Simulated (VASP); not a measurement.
A run of VASP 6.6.1:

INCAR

```
  PREC = Accurate
  ENCUT = 500
  EDIFF = 1E-6
  ISMEAR = -1
  SIGMA = 0.1
  LREAL = False
  LASPH = True
  NELM = 120
  ALGO = Normal
  ISIF = 2
  LWAVE = False
  LCHARG = False
  GGA = RE
  NBANDS = 11
  GGA_COMPAT = False
```

The input KPOINTS:

```
regular mesh
0
Gamma
  13 13 13
```

File POSCAR:

```
Sr
1.0
    4.0978085422      0.0000000000      0.0000000000
    0.0000000000      4.0978085422      0.0000000000
    0.0000000000      0.0000000000      4.0978085422
Sr
1
Direct
    0.0000000000      0.0000000000      0.0000000000
```

Potentials or basis: VASP PAW PBE potentials, release 64 (Sr_sv).

Command:

```bash
$ cat potpaw_PBE.64/Sr_sv/POTCAR > POTCAR
$ mpirun -np 1 vasp_std > vasp.out
```

Hardware: 1 thread of Intel Xeon 8481C, on a shared host.

Question: Estimate the wall time of this run.

Answer: It took 28 s on 1 thread of Intel Xeon 8481C (shared host), peak memory 0.21 GiB. Counts: scf iterations 11, k points 84.
